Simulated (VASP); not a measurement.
# YZr7O16 (a cell with a defect) in VASP: a series of runs

Runs on YZr7O16 (a cell with a defect). Level: PBE. Tasks: relaxation of the atoms, single point.

Everything below comes from runs of VASP 6.6.1. Logs are shortened: lines on timing, memory, paths and dates and some standing lists are left out, and cuts for length are marked.

### Step 1. The cell of the first run

The cell holds a defect, 24 atoms: a = 7.235 Å, b = 7.235 Å, c = 7.235 Å, α = 60.00°, β = 60.00°, γ = 60.00°.

### Step 2. Relaxation of the atoms, PBE

File INCAR:

```
SYSTEM = YZr7O16
ALGO = Normal ; EDIFF = 1E-7
EDIFFG = -0.025 ; ENCUT = 520
GGA = PE ; GGA_COMPAT = .False.
IBRION = 2 ; ISIF = 2
ISMEAR = 0 ; KPAR = 2
LASPH = .True. ; LCHARG = .False.
LREAL = .False. ; LWAVE = .False.
NCORE = 2 ; NELECT = 192.0
NELM = 120 ; NELMIN = 4
NSW = 65 ; PREC = Accurate
SIGMA = 0.01
```

File KPOINTS:

```
k-points
0
Gamma
  2 2 2
  0 0 0
```

File POSCAR:

```
YZr7O16
1.0
   -5.1158283576     -5.1158283576      0.0000000000
   -5.1158283576      0.0000000000     -5.1158283576
    0.0000000000     -5.1158283576     -5.1158283576
Y Zr O
1 7 16
Direct
    0.5011721626      0.4900753439      0.0034627085
    1.0017536966      0.4955479198      0.0002733188
    0.4985561428      0.9987862297     -0.0001449536
    0.9977688834      0.9948651787      0.0040591163
    0.5027312071      0.4993644373      0.4992518236
    1.0015783822      0.4957632471      0.5030970475
    0.4986723518      0.9987927641      0.5031826823
    1.0000330414      0.9973141850      0.5015750588
    0.3878248230      0.3799367903      0.3895591283
    0.8454109425      0.3571385056      0.3977696045
    0.3596534467      0.8421551088      0.3999807458
    0.8963563129      0.8959886749      0.3467724663
    0.3847138727      0.3850939360      0.8425834105
    0.8838741334      0.3339395256      0.8930042000
    0.3462730779      0.8820615785      0.8860125341
    0.8982897031      0.8944579125      0.8612004670
    0.1459986266      0.1420071554      0.1278733285
    0.5941101471      0.1035816333      0.1506792571
    0.1030186243      0.5940596090      0.1506717930
    0.6498809826      0.6432278987      0.1011427113
    0.1451073451      0.1432885161      0.5838550802
    0.6263496789      0.0805240958      0.6472949441
    0.0822392062      0.6240095670      0.6466686712
    0.6486274893      0.6459484143      0.6065466664
```

Potentials or basis: VASP PAW PBE potentials, release 64 (Y_sv, Zr_sv, O).

Launch:

```console
$ cat potpaw_PBE.64/Y_sv/POTCAR potpaw_PBE.64/Zr_sv/POTCAR potpaw_PBE.64/O/POTCAR > POTCAR
$ mpirun -np 4 vasp_std > vasp.out
```

OUTCAR:

```text
SYSTEM = YZr7O16
   EDIFF = 1E-7
   EDIFFG = -0.025
   ENCUT = 520
   GGA = PE
   IBRION = 2
   ISIF = 2
   ISMEAR = 0
   LASPH = .True.
   LREAL = .False.
   NELECT = 192.0
   NELM = 120
   NELMIN = 4
   NSW = 65
   PREC = Accurate

 ion  position               nearest neighbor table
   1  0.501  0.490  0.003-  14 2.27  13 2.27   9 2.29  18 2.29  15 2.32  24 2.36  19 2.36  20 2.37
                             3 3.58   7 3.59   4 3.59   2 3.61   5 3.61   6 3.61   6 3.62   5 3.63
   2  0.002  0.496  0.000-  19 2.08  20 2.09  17 2.10  23 2.10  13 2.27  14 2.29  10 2.36  16 2.36
                             3 3.59   6 3.60   1 3.61   5 3.61   4 3.61   8 3.62   8 3.62   4 3.62
   3  0.499  0.999  1.000-  18 2.09  22 2.10  17 2.10  20 2.11  15 2.27  13 2.29  16 2.37  11 2.37
                             1 3.58   7 3.59   2 3.59   4 3.61   5 3.61   8 3.62   8 3.62   5 3.62
   4  0.998  0.995  0.004-  14 2.00  12 2.03  16 2.03  15 2.06  19 2.37  18 2.39  17 2.48  21 2.48
                             1 3.59   6 3.61   7 3.61   2 3.61   3 3.61   8 3.62   8 3.62   3 3.62
   5  0.503  0.499  0.499-  13 2.03  10 2.03   9 2.03  11 2.03  20 2.36  24 2.37  22 2.48  23 2.49
                             1 3.61   6 3.61   2 3.61   7 3.61   3 3.61   8 3.62   8 3.62   3 3.62
   6  0.002  0.496  0.503-  19 2.09  24 2.09  21 2.10  23 2.10   9 2.29  14 2.31  10 2.37  12 2.37
                             7 3.60   2 3.60   5 3.61   4 3.61   1 3.61   8 3.62   8 3.62   1 3.62
   7  0.499  0.999  0.503-  18 2.09  24 2.09  22 2.10  21 2.10   9 2.26  15 2.27  12 2.36  11 2.36
                             1 3.59   3 3.59   6 3.60   4 3.61   5 3.61   8 3.62   8 3.62   5 3.62
   8  0.000  0.997  0.502-  16 2.14  11 2.14  10 2.14  12 2.14  23 2.22  21 2.22  22 2.22  17 2.22
                             5 3.62   2 3.62   7 3.62   3 3.62   4 3.62   6 3.62   6 3.62   3 3.62
   9  0.388  0.380  0.390-   5 2.03   7 2.26   6 2.29   1 2.29
  10  0.845  0.357  0.398-   5 2.03   8 2.14   2 2.36   6 2.37
  11  0.360  0.842  0.400-   5 2.03   8 2.14   7 2.36   3 2.37
  12  0.896  0.896  0.347-   4 2.03   8 2.14   7 2.36   6 2.37
  13  0.385  0.385  0.843-   5 2.03   1 2.27   2 2.27   3 2.29
  14  0.884  0.334  0.893-   4 2.00   1 2.27   2 2.29   6 2.31
[... 8 lines left out ...]
  23  0.082  0.624  0.647-   6 2.10   2 2.10   8 2.22   5 2.49
  24  0.649  0.646  0.607-   7 2.09   6 2.09   1 2.36   5 2.37

  LATTYP: Found a face centered cubic cell.
 ALAT       =    10.2316567152

  Lattice vectors:

 A1 = (  -5.1158283576,  -5.1158283576,   0.0000000000)
 A2 = (  -5.1158283576,   0.0000000000,  -5.1158283576)
 A3 = (   0.0000000000,  -5.1158283576,  -5.1158283576)

Analysis of symmetry for initial positions (statically):
=====================================================================
 Subroutine PRICEL returns:
 Original cell was already a primitive cell.

 Routine SETGRP: Setting up the symmetry group for a
 face centered cubic supercell.

 Subroutine GETGRP returns: Found  1 space group operations
 (whereof  1 operations were pure point group operations)
 out of a pool of 48 trial point group operations.

The static configuration has the point symmetry C_1 .

Analysis of symmetry for dynamics (positions and initial velocities):
=====================================================================
 Subroutine PRICEL returns:
 Original cell was already a primitive cell.

 Routine SETGRP: Setting up the symmetry group for a
 face centered cubic supercell.

 Subroutine GETGRP returns: Found  1 space group operations
 (whereof  1 operations were pure point group operations)
 out of a pool of 48 trial point group operations.

The dynamic configuration has the point symmetry C_1 .

 Subroutine INISYM returns: Found  1 space group operations
 (whereof  1 operations are pure point group operations),
 and found     1 'primitive' translations

----------------------------------------------------------------------------------------

                                     Primitive cell

  volume of cell :     267.7798

  direct lattice vectors                    reciprocal lattice vectors
    -5.115828358 -5.115828358  0.000000000    -0.097735883 -0.097735883  0.097735883
    -5.115828358  0.000000000 -5.115828358    -0.097735883  0.097735883 -0.097735883
     0.000000000 -5.115828358 -5.115828358     0.097735883 -0.097735883 -0.097735883

  length of vectors
     7.234873846  7.234873846  7.234873846     0.169283514  0.169283514  0.169283514

  position of ions in fractional coordinates (direct lattice)
     0.501172163  0.490075344  0.003462709
     0.001753697  0.495547920  0.000273319
[... 81 lines left out ...]
  0.000000  0.000000  0.500000      1.000000
  0.500000  0.500000  0.500000      1.000000
  0.500000  0.500000  0.000000      1.000000
  0.000000  0.500000  0.500000      1.000000
  0.500000  0.000000  0.500000      1.000000
   k-points           NKPTS =      8   k-points in BZ     NKDIM =      8   number of bands    NBANDS=    115
   number of dos      NEDOS =    301   number of ions     NIONS =     24
   total plane-waves  NPLWV = 157464
   dimension x,y,z NGX =    54 NGY =   54 NGZ =   54
   dimension x,y,z NGXF=   108 NGYF=  108 NGZF=  108
   ions per type =               1   7  16
   NGX,Y,Z   is equivalent  to a cutoff of  12.41, 12.41, 12.41 a.u.
   NGXF,Y,Z  is equivalent  to a cutoff of  24.82, 24.82, 24.82 a.u.
 SYSTEM =  YZr7O16
   PREC   = accura    normal or accurate (medium, high low for compatibility)
   ISTART =      0    job   : 0-new  1-cont  2-samecut
   ICHARG =      2    charge: 1-file 2-atom 10-const
   ISPIN  =      1    spin polarized calculation?
   LNONCOLLINEAR =      F non collinear calculations
   LSORBIT =      F    spin-orbit coupling
   LASPH  =      T    aspherical Exc in radial PAW
   ENCUT  =  520.0 eV  38.22 Ry    6.18 a.u.  13.45 13.45 13.45*2*pi/ulx,y,z
   NELM   =    120;   NELMIN=  4; NELMDL= -5     # of ELM steps
   EDIFF  = 0.1E-06   stopping-criterion for ELM
   LREAL  =      F    real-space projection
   EDIFFG = -.3E-01   stopping-criterion for IOM
   NSW    =     65    number of steps for IOM
   IBRION =      2    ionic relax: 0-MD 1-quasi-New 2-CG
   NFREE  =      1    steps in history (QN), initial steepest desc. (CG)
   ISIF   =      2    stress and relaxation
   ISYM   =      2    0-nonsym 1-usesym 2-fastsym
   POTIM  = 0.5000    time-step for ionic-motion
   TEBEG  =    0.0;   TEEND  =   0.0 temperature during run
   PSTRESS=    0.0 pullay stress
   NELECT =     192.0000    total number of electrons
   NUPDOWN=      -1.0000    fix difference up-down
   EMIN   =  10.00;   EMAX   =-10.00  energy-range for DOS
   EFERMI =   0.00;   METHOD = LEGACY
   ISMEAR =     0;   SIGMA  =   0.01  broadening in eV -4-tet -1-fermi 0-gaus
   EFERMI_NEDOS =   21; number of points for ismear=-14 and -15
   IALGO  =     38    algorithm
   IMIX   =      4    mixing-type and parameters
     AMIX     =   0.40;   BMIX     =  1.00
     AMIX_MAG =   1.60;   BMIX_MAG =  1.00
  volume/ion in A,a.u.               =      11.16        75.29
  Fermi-wavevector in a.u.,A,eV,Ry     =   1.465264  2.768948 29.211698  2.146999
  Thomas-Fermi vector in A             =   2.581142
   LORBIT       =      0    0 simple, 1 ext, 2 COOP (PROOUT), +10 PAW based schemes
   GGA     = PE    functional components
   LHFCALC =     F    Hartree Fock is set to
   AEXX    =    0.0000 exact exchange contribution
   IVDW    =     0    specifies the selected vdW correction
   LEPSILON=     F    determine dielectric tensor
   LRPA    =     F    only Hartree local field effects (RPA)
 conjugate gradient relaxation of ions
 non-spin polarized calculation
 Gauss-broadening in eV      SIGMA  =   0.01
  energy-cutoff  :      520.00
  volume of cell :      267.78
 maximum number of plane-waves:      7239
 NGX is ok and might be reduce to    54
   NGX = 27   NGY = 27   NGZ = 27

--------------------------------------- Ionic step        1  -------------------------------------------

 number of electron     192.0000005 magnetization

 Free energy of the ion-electron system (eV)
  ---------------------------------------------------
  ext. energy  EPLUGINS =         0.00000000
  ---------------------------------------------------
  free energy    TOTEN  =      -218.62754787 eV

  energy without entropy =     -218.62754787  energy(sigma->0) =     -218.62754787

------------------------ aborting loop because EDIFF is reached ----------------------------------------

  FORCE on cell =-STRESS in cart. coord.  units (eV):
  Direction    XX          YY          ZZ          XY          YZ          ZX
  --------------------------------------------------------------------------------------
  -------------------------------------------------------------------------------------
  Total       32.6918824     24.7483210     24.3727184     -0.1796447      0.1927254      0.4102677
  in kB      195.6016980    148.0738716    145.8265709     -1.0748480      1.1531126      2.4547089
  external PRESSURE =     163.1673801 kB  Pullay stress =       0.0000000 kB
[... 155 lines left out ...]
  FREE ENERGIE OF THE ION-ELECTRON SYSTEM (eV)
  ---------------------------------------------------
  free  energy   TOTEN  =      -218.6739315996 eV

  energy  without entropy=     -218.6739315996  energy(sigma->0) =     -218.67393160

[... ionic steps 4 to 8 ...]

--------------------------------------- Ionic step        9  -------------------------------------------

 number of electron     192.0000009 magnetization

------------------------ aborting loop because EDIFF is reached ----------------------------------------
[... 111 lines left out ...]
--------------------------------------- Ionic step       11  -------------------------------------------

 number of electron     192.0000010 magnetization

 Free energy of the ion-electron system (eV)
  ---------------------------------------------------
  ext. energy  EPLUGINS =         0.00000000
  ---------------------------------------------------
  free energy    TOTEN  =      -218.68788757 eV

  energy without entropy =     -218.68788757  energy(sigma->0) =     -218.68788757

 E-fermi :   6.2272     XC(G=0): -11.7146

 val. band max:        6.1620661135   @ k =   0.5000   0.0000   0.5000
 cond. band min:      10.1888454916   @ k =   0.0000   0.0000   0.0000
 fundamental gap:      4.0267793781
 Fermi energy:         6.2271794027

 k-point     1 :       0.0000    0.0000    0.0000
  band No.  band energies     occupation
      1     -41.4063      2.00000
      2     -41.3948      2.00000
      3     -41.3737      2.00000
      4     -41.3650      2.00000
      5     -41.2520      2.00000
      6     -41.0805      2.00000
[... 877 lines left out ...]
    107      11.3846      0.00000
    108      11.4731      0.00000
 [bands above 108 left out]

------------------------ aborting loop because EDIFF is reached ----------------------------------------

  FORCE on cell =-STRESS in cart. coord.  units (eV):
  Direction    XX          YY          ZZ          XY          YZ          ZX
  --------------------------------------------------------------------------------------
  -------------------------------------------------------------------------------------
  Total       32.1609527     24.4171411     24.2151781      0.0186822      0.0181905     -0.0135419
  in kB      192.4250451    146.0923603    144.8839775      0.1117788      0.1088374     -0.0810235
  external PRESSURE =     161.1337943 kB  Pullay stress =       0.0000000 kB
[... 39 lines left out ...]
  FREE ENERGIE OF THE ION-ELECTRON SYSTEM (eV)
  ---------------------------------------------------
  free  energy   TOTEN  =      -218.6878875658 eV

  energy  without entropy=     -218.6878875658  energy(sigma->0) =     -218.68788757

 reached required accuracy - stopping structural energy minimisation
```

Run time: 17 min. Hardware: 4 MPI ranks of AMD EPYC 7R43 (Zen 3), shared host; peak memory 0.34 GiB.

What came out:

```yaml
Free_energy: -218.6879 eV
Energy_gained_by_relaxing: 2.5 meV/atom
Ionic_steps: 11
Largest_force_after_relaxing: 0.024 eV/Å
```

Forces in eV/Å, atoms in the order of the input:
```
Y   -0.002  0.004  0.000
Zr   0.010  0.005  0.010
Zr   0.013 -0.003 -0.006
Zr  -0.011 -0.002  0.000
Zr  -0.011  0.008 -0.010
Zr   0.007 -0.001 -0.009
Zr   0.012  0.007  0.000
Zr  -0.008  0.000  0.001
O    0.001 -0.013  0.002
O    0.016  0.001  0.011
O   -0.009 -0.013  0.008
O    0.001  0.004 -0.002
O    0.005  0.005  0.007
O   -0.005 -0.015  0.006
O    0.008  0.008 -0.006
O   -0.003 -0.006  0.004
O   -0.004  0.007 -0.023
O    0.003  0.001 -0.012
O   -0.016 -0.002  0.008
O    0.007  0.011 -0.007
O    0.002  0.005  0.024
O   -0.015  0.004  0.013
O   -0.004 -0.019 -0.005
O    0.002  0.002 -0.014
```

The path:
```
step  energy change (eV)  largest force (eV/Å)  pressure (GPa)
   1              0.0000                0.6248           16.32
   2             -0.0405                0.6149           16.08
   3             -0.0464                0.3002           16.12
   4             -0.0563                0.1309           16.06
   5             -0.0563                0.1208           16.06
   6             -0.0590                0.0520           16.07
   7             -0.0591                0.0715           16.08
   8             -0.0598                0.0403           16.10
   9             -0.0598                0.0391           16.10
  10             -0.0602                0.0264           16.11
  11             -0.0603                0.0242           16.11
```

Final structure:
```
Y Zr O
1.0
    -5.11583   -5.11583    0.00000
    -5.11583    0.00000   -5.11583
     0.00000   -5.11583   -5.11583
Y Zr O
1 7 16
Direct
  0.50010 0.49653 0.00193
  0.00133 0.49538 0.00080
  0.49914 0.99752 0.00068
  0.99861 0.99502 0.00334
  0.50189 0.49776 0.50037
  0.00135 0.49521 0.50297
  0.49922 0.99746 0.50300
  0.00011 0.99642 0.50193
  0.38779 0.38373 0.38494
  0.84477 0.35795 0.39815
  0.36105 0.84076 0.40024
  0.89593 0.89503 0.34626
  0.38652 0.38509 0.84389
  0.88288 0.33854 0.89020
  0.34236 0.87947 0.88867
  0.89768 0.89312 0.86325
  0.14649 0.14149 0.12987
  0.59681 0.10351 0.14954
  0.10673 0.59379 0.15042
  0.64787 0.64488 0.09900
  0.14524 0.14266 0.58290
  0.62778 0.07755 0.64813
  0.07966 0.62503 0.64722
  0.64868 0.64406 0.60868
```

Caveat: the k points lie up to 0.53 Å⁻¹ apart; the cell carries a net charge on a neutralising background, which shifts energy and pressure; the cell is charged against a uniform background, so pressure and absolute levels hang on convention.

[end of part 1 of 2]
